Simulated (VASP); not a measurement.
Write the native input for VASP 6.6.1 that does the following.

```yaml
Task: single point
Functional: r2SCAN
Potentials_or_basis: VASP PAW PBE potentials, release 64 (K_sv, Rb_sv, F)
Cutoff: 520 eV
k_mesh: 6 × 6 × 6
Occupations: gaussian, width 0.01 eV
Spin: no spin polarisation
Dipole_correction: no
Further_INCAR_settings: ALGO = Normal; EDIFF = 1e-06; NBANDS = 24
```

KRbF2:

```
CELL_PARAMETERS angstrom
1.91330 1.10465 6.28113
-1.91330 1.10465 6.28113
0.00000 -2.20929 6.28113
ATOMIC_POSITIONS crystal
K 0.00000 0.00000 0.00000
Rb 0.50000 0.50000 0.50000
F 0.25488 0.25488 0.25488
F 0.74512 0.74512 0.74512
```

These files were run (other wordings do the same):

POSCAR

```
KRbF2
1.0
    1.9133043343      1.1046467725      6.2811318733
   -1.9133043343      1.1046467725      6.2811318733
    0.0000000000     -2.2092935450      6.2811318733
K Rb F
1 1 2
Direct
    1.0000000000      0.0000000000      0.0000000000
    0.5000000000      0.5000000000      0.5000000000
    0.2548798257      0.2548798257      0.2548798257
    0.7451201743      0.7451201743      0.7451201743
```

INCAR.step1

```
ALGO = Normal
EDIFF = 1E-4
ENCUT = 520
GGA = PE
ISMEAR = 0
LASPH = T
LCHARG = F
LREAL = F
LWAVE = T
NBANDS = 24
NELM = 60
PREC = Accurate
SIGMA = 0.01
```

INCAR.step2

```
ALGO = Normal
EDIFF = 1E-6
ENCUT = 520
ISIF = 2
ISMEAR = 0
ISTART = 1
LASPH = T
LCHARG = F
LMIXTAU = T
LREAL = F
LWAVE = F
METAGGA = R2SCAN
NBANDS = 24
NELM = 60
PREC = Accurate
SIGMA = 0.01
```

KPOINTS

```
k-points
0
Gamma
  6 6 6
```

Potentials or basis: VASP PAW PBE potentials, release 64 (K_sv, Rb_sv, F).

Launch:

```sh
$ cat potpaw_PBE.64/K_sv/POTCAR potpaw_PBE.64/Rb_sv/POTCAR potpaw_PBE.64/F/POTCAR > POTCAR
$ cp INCAR.step1 INCAR
$ mpirun -np 1 vasp_std > vasp.out
$ cp INCAR.step2 INCAR
$ mpirun -np 1 vasp_std > vasp.out
```

It gave:

| Quantity | Value |
| --- | --- |
| Pressure | 1.1 GPa |
| Largest force | 0.017 eV/Å |
| Band gap on the k mesh | 6.79 eV (least direct gap 6.81 eV) |

Caveat: the PAW data sets were made with another functional, which shifts forces and pressure a little.

It took 10 min on 1 thread of Intel(R) Xeon(R) Platinum 8375C CPU @ 2.90GHz (Ice Lake) (shared host), peak memory 0.41 GiB.
